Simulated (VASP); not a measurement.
The system is SnBrCl3.

```
Sn Br Cl
1.0
     5.04085    0.00000    0.00000
     0.00000    5.04085    0.00000
     0.00000    0.00000    5.02326
Sn Br Cl
1 1 3
Direct
  0.50000 0.50000 0.00000
  0.00000 0.00000 0.50000
  0.50000 0.50000 0.50000
  0.50000 0.00000 0.00000
  0.00000 0.50000 0.00000
```

The cell was generated, and may not be a known phase.

| Quantity | Value |
| --- | --- |
| Program | VASP 6.6.1 |
| Task | relaxation of cell and atoms |
| Functional | PBE |
| Potentials or basis | VASP PAW PBE potentials, release 64 (Sn_d, Br, Cl) |
| Cutoff | 500 eV |
| k mesh | 3 × 3 × 3 |
| Occupations | gaussian, width 0.15 eV |
| Spin | no spin polarisation |

At the start: pressure 4.8 GPa; volume 25.53 Å³/atom.

Problem. Where does the relaxation end?

Solution. Over 3 steps the energy falls by 47.1 meV/atom and the volume is 29.18 Å³/atom (+14.3 %); space group Pm-3m (No. 221, to 0.1 Å) before and after.

Step by step:
```csv
step,energy change (eV),largest force (eV/Å),pressure (GPa),volume (Å³)
1,0.0000,0.0000,4.79,127.64
2,-0.2293,0.0000,0.64,142.26
3,-0.2356,0.0000,-0.07,145.92
```

Final structure:
```cif
data_structure
_symmetry_space_group_name_H-M 'P 1'
_symmetry_Int_Tables_number 1
_cell_length_a 5.2658
_cell_length_b 5.2658
_cell_length_c 5.2623
_cell_angle_alpha 90.000
_cell_angle_beta 90.000
_cell_angle_gamma 90.000
_cell_volume 145.92
loop_
_atom_site_label
_atom_site_type_symbol
_atom_site_fract_x
_atom_site_fract_y
_atom_site_fract_z
_atom_site_occupancy
Sn1 Sn 0.50000 0.50000 0.00000 1
Br1 Br 0.00000 0.00000 0.50000 1
Cl1 Cl 0.50000 0.50000 0.50000 1
Cl2 Cl 0.50000 0.00000 0.00000 1
Cl3 Cl 0.00000 0.50000 0.00000 1
```

Caveat: the k points lie up to 0.40 Å⁻¹ apart in the final cell.

Cost: the PBE cell relaxation behind this (5 atoms in its input) needed 85 s of wall time on one MPI rank of Intel Xeon 8481C. Launch command: `mpirun -np 1 vasp_std > vasp.out`. The host was shared with other jobs, which can slow a run.
